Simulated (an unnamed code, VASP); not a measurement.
Given: the input of a run of the unnamed code on ZnS.

The input input.yaml:

```yaml
crystal:
  lattice:
    - [0.0, 2.6468416657, 2.6468416657]
    - [2.6468416657, 0.0, 2.6468416657]
    - [2.6468416657, 2.6468416657, 0.0]
  atoms:
    - { symbol: Zn, position: [0.75, 0.75, 0.75] }
    - { symbol: S, position: [0.0, 0.0, 0.0] }
hamiltonian:
  xc: r2scanh
  pseudopotentials: { kind: paw }
kpoints:
  mp_grid: { grid: [5, 5, 5] }
scf:
  occupations: { method: fermi_dirac, width: 0.05 }
output:
  forces: true
  stress: true
  eigenvalues: true
```

Potentials or basis: unnamed-code PAW.

Command:

```console
$ dft run input.yaml --threads 2 --pin off --max-ram 5632MiB --backend cpu --events-out ev --progress --plain --runs-dir out
```

Task: Translate it to VASP 6.6.1. Potentials there: VASP PAW PBE potentials, release 64 (Zn, S).

Result: As run (the cutoff follows the program's own potentials):

POSCAR

```
ZnS
1.0
    0.0000000000      2.6468416657      2.6468416657
    2.6468416657      0.0000000000      2.6468416657
    2.6468416657      2.6468416657      0.0000000000
Zn S
1 1
Direct
    0.7500000000      0.7500000000      0.7500000000
    0.0000000000      0.0000000000      0.0000000000
```

The input INCAR.step1:

```
ALGO     = Normal         # electronic algorithm
EDIFF    = 1E-5           # SCF threshold, eV
ENCUT    = 520            # plane-wave cutoff, eV
GGA      = PE             # functional
ISIF     = 2              # what is computed and relaxed
ISMEAR   = -1             # smearing method
LASPH    = T              # aspherical terms in the spheres
LCHARG   = F              # write CHGCAR
LREAL    = F              # projectors in reciprocal space
LWAVE    = T              # write WAVECAR
NBANDS   = 16             # bands
NELM     = 100            # most SCF steps
PREC     = Accurate       # precision mode
SIGMA    = 0.05           # smearing width, eV
```

Contents of INCAR.step2:

```
AEXX     = 0.1            # exact-exchange fraction
ALGO     = Normal         # electronic algorithm
EDIFF    = 1E-7           # SCF threshold, eV
ENCUT    = 520            # plane-wave cutoff, eV
ISIF     = 2              # what is computed and relaxed
ISMEAR   = -1             # smearing method
ISTART   = 1            
LASPH    = T              # aspherical terms in the spheres
LCHARG   = F              # write CHGCAR
LHFCALC  = T              # exact exchange
LMIXTAU  = T            
LREAL    = F              # projectors in reciprocal space
LWAVE    = F              # write WAVECAR
METAGGA  = R2SCAN         # meta-GGA
NBANDS   = 16             # bands
NELM     = 100            # most SCF steps
PREC     = Accurate       # precision mode
PRECFOCK = Normal       
SIGMA    = 0.05           # smearing width, eV
```

Contents of KPOINTS:

```
k-points
0
Gamma
  5 5 5
```

Potentials or basis: VASP PAW PBE potentials, release 64 (Zn, S).

The run is started by

```bash
$ cat potpaw_PBE.64/Zn/POTCAR potpaw_PBE.64/S/POTCAR > POTCAR
$ cp INCAR.step1 INCAR
$ mpirun -np 1 vasp_std > vasp.out
$ cp INCAR.step2 INCAR
$ mpirun -np 1 vasp_std > vasp.out
```

Both were run:

|  | VASP | unnamed code | unnamed code less VASP |
| --- | --- | --- | --- |
| gap on the k mesh at the Fermi level (eV) | 3.66 | 3.64 | -0.019 |
| least direct gap on the mesh (eV) | 3.66 | 3.64 | -0.019 |
| pressure (GPa) | 4.9 | 5.0 | +0.06 |

VASP's potentials were made for PBE, not for r2SCANh. The functional is the same, so the differences come from potentials, cutoffs and numerics.

Noted on the unnamed code's run: odd divisions of the mesh miss points on the zone boundary, where band edges often lie, so the gap on the mesh can be too wide.

Time and hardware:

|  | unnamed code | VASP |
| --- | --- | --- |
| wall time | 11 s | not given |
| run on | 2 threads | 1 core |
| processor | Arm Neoverse V2 | Intel Xeon Platinum 8375C (Ice Lake) |
| launch command | `dft run input.yaml --threads 2 --pin off --max-ram 5632MiB --backend cpu --events-out ev --progress --plain --runs-dir out` | `mpirun -np 1 vasp_std > vasp.out` |

Each time is that of a single run on a shared host, so it is rough. A run may also have computed things that aren't shown. The unnamed code was a development build.
